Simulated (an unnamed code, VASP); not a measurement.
# One calculation of CsLiCr2Te2S3, two programs

File INCAR:

```
PREC = Accurate ; ENCUT = 520
EDIFF = 1E-7 ; ISMEAR = -1
SIGMA = 0.05 ; LREAL = F
LASPH = T ; NELM = 150
ALGO = Normal ; ISIF = 2
LWAVE = F ; LCHARG = F
ISPIN = 2 ; MAGMOM = 0 0 3 3 0 0 0 0 0
LORBIT = 11 ; LMAXMIX = 4
NBANDS = 47
```

The input KPOINTS:

```
Automatic mesh
0
Gamma
  5 5 5
```

POSCAR

```
CsLiCr2Te2S3
1.0
    3.3192900000      1.9163900000      6.8798200000
   -3.3192900000      1.9163900000      6.8798200000
    0.0000000000     -3.8327900000      6.8798200000
Cs Li Cr Te S
1 1 2 2 3
Direct
    0.0000000000      0.0000000000      0.0000000000
    0.5000000000      0.5000000000      0.5000000000
    0.7984800000      0.7984800000      0.7984800000
    0.2015200000      0.2015200000      0.2015200000
    0.6799000000      0.6799000000      0.6799000000
    0.3201000000      0.3201000000      0.3201000000
    0.1362600000      0.8637400000      0.5000000000
    0.5000000000      0.1362600000      0.8637400000
    0.8637400000      0.5000000000      0.1362600000
```

Contents of input.yaml:

```yaml
crystal:
  lattice:
    - [3.31929, 1.91639, 6.87982]
    - [-3.31929, 1.91639, 6.87982]
    - [0.0, -3.83279, 6.87982]
  atoms:
    - { symbol: Cs, position: [0.0, 0.0, 0.0] }
    - { symbol: Li, position: [0.5, 0.5, 0.5] }
    - { symbol: Cr, position: [0.79848, 0.79848, 0.79848], spin: 3.0 }
    - { symbol: Cr, position: [0.20152, 0.20152, 0.20152], spin: 3.0 }
    - { symbol: Te, position: [0.6799, 0.6799, 0.6799] }
    - { symbol: Te, position: [0.3201, 0.3201, 0.3201] }
    - { symbol: S, position: [0.13626, 0.86374, 0.5] }
    - { symbol: S, position: [0.5, 0.13626, 0.86374] }
    - { symbol: S, position: [0.86374, 0.5, 0.13626] }
hamiltonian:
  xc: lda
  pseudopotentials: { kind: paw }
magnetization:
  spin_polarized: true
kpoints:
  mp_grid: { grid: [5, 5, 5] }
  band_path:
    path:
      - [[0.0, 0.0, 0.0], [0.5, 0.0, 0.0], [0.5, 0.2183944418, -0.2183944418]]
      - [[0.7816055582, 0.5, 0.2183944418], [0.5, 0.5, 0.5], [0.0, 0.0, 0.0], [0.3591972209, 0.0, -0.3591972209]]
      - [[0.6408027791, 0.3591972209, 0.0], [0.5, 0.5, 0.0], [0.6408027791, 0.6408027791, 0.2183944418], [0.5, 0.5, 0.5]]
      - [[0.5, 0.0, 0.0], [0.7816055582, 0.3591972209, 0.3591972209]]
    npoints: 10
scf:
  occupations: { method: fermi_dirac, width: 0.05 }
  n_extra_bands: 22
output:
  forces: true
  stress: true
  eigenvalues: true
  fatbands: false
  write_density: true
  write_potential: true
  elf: true
  volumetric_format: npy
```

Alike in both runs: functional LDA; k mesh 5 × 5 × 5; occupations fermi-dirac, width 0.05 eV; collinear spin.

|  | VASP | unnamed code |
| --- | --- | --- |
| version | VASP 6.6.1 | unnamed code |
| potentials or method | VASP PAW LDA potentials, release 64 (Cs_sv, Li_sv, Cr_pv, Te, S) | unnamed-code PAW |
| plane-wave cutoff (eV) | 520 | 420 |
| valence electrons in the cell | 66 | 90 |
| task | single point | band structure |

```csv
,VASP,unnamed code,unnamed code less VASP
gap on the k mesh at the Fermi level (eV),none,none,-
rms of the force components (eV/Å),0.199,0.189,-0.0105
net moment per atom (μB),0.44,0.44,0.000
size of the moment on the site where the two differ most (μB),2.11,1.95,-0.168
```

LDA's correlation is that of Perdew and Zunger in VASP and of Perdew and Wang (1992) in the unnamed code. Site moments also hang on the region over which each program counts them. Atom by atom the forces differ by 0.011 eV/Å (rms over components). A gap of «none» marks a metal or a gap that the smearing closes. VASP's potentials hold 66 valence electrons a cell and the unnamed code's 90, so a difference there can come from the potentials and not from the codes.

Neither program's run includes spin-orbit coupling. Noted on VASP's run: the cutoff is under 1.25 times that of the potentials, so the pressure is a little rough.

Run times:

- unnamed code: 35 s of wall time on 8 threads of an AMD EPYC 7B13 (Zen 3), started by `dft run input.yaml --threads 8 --pin off --max-ram 20480MiB --backend cpu --events-out ev --progress --plain --runs-dir out`.

Each time is that of a single run on a shared host, so it is rough. A time includes anything else that the run computed. The unnamed code was a development build.
